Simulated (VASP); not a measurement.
B: single point with PBE

Crystal: B.

```
CELL_PARAMETERS angstrom
3.30897 0.00000 0.00000
0.00000 3.30897 0.00000
0.00000 0.00000 4.30497
ATOMIC_POSITIONS crystal
B 0.00000 0.25066 0.65944
B 0.25066 0.00000 0.34056
B 0.74934 0.00000 0.34056
B 0.00000 0.74934 0.65944
B 0.00000 0.00000 0.00000
```

The cell was generated, and may not be a known phase.

```json
{"Program": "VASP 6.6.1", "Task": "single point", "Functional": "PBE", "Potentials or basis": "VASP PAW PBE potentials, release 64 (B)", "Cutoff": "500 eV", "k mesh": "6 × 6 × 4", "Occupations": "gaussian, width 0.1 eV", "Spin": "no spin polarisation", "Dipole correction": "no", "Further INCAR settings": "ALGO = Normal; EDIFF = 1e-06; NBANDS = 16"}
```

* Pressure: 0.1 GPa
* Largest force: 0.021 eV/Å
* Band gap on the k mesh: zero (an odd number of electrons rules out a gap without spin polarisation)

Forces in eV/Å, atoms in the order of the input:
```
B    0.000  0.019  0.009
B    0.019  0.000 -0.009
B   -0.019  0.000 -0.009
B    0.000 -0.019  0.009
B    0.000  0.000  0.000
```

Stress tensor (GPa, compression positive):
```
0.09 0.00 0.00
0.00 0.09 0.00
0.00 0.00 0.22
```

Levels at points of the mesh, in eV from the Fermi level:
```tsv
k point	band 5	band 6	band 7	band 8	band 9	band 10
(0.00, 0.00, 0.00)	-4.68	-3.33	-3.33	0.94	0.94	5.73
(0.50, 0.00, 0.00)	-4.77	-3.30	-1.74	-1.15	1.39	1.53
(0.50, 0.50, 0.00)	-6.21	-3.10	-2.30	-2.30	0.08	0.08
(0.00, 0.00, 0.50)	-4.57	-3.00	-3.00	-0.06	-0.06	4.31
(0.50, 0.00, 0.50)	-4.78	-4.01	-1.47	0.80	1.67	3.49
(0.50, 0.50, 0.50)	-4.86	-4.86	-3.22	-2.56	1.56	5.12
```

Wall time 8.1 s on 1 thread of Intel Xeon 8481C, with other jobs on the host, peak memory 0.15 GiB.

Caveat: the k points lie up to 0.36 Å⁻¹ apart, too coarse for converged energies and pressures of a metal; an odd number of electrons without spin polarisation forces a metal; a magnetic or distorted state may lie lower.
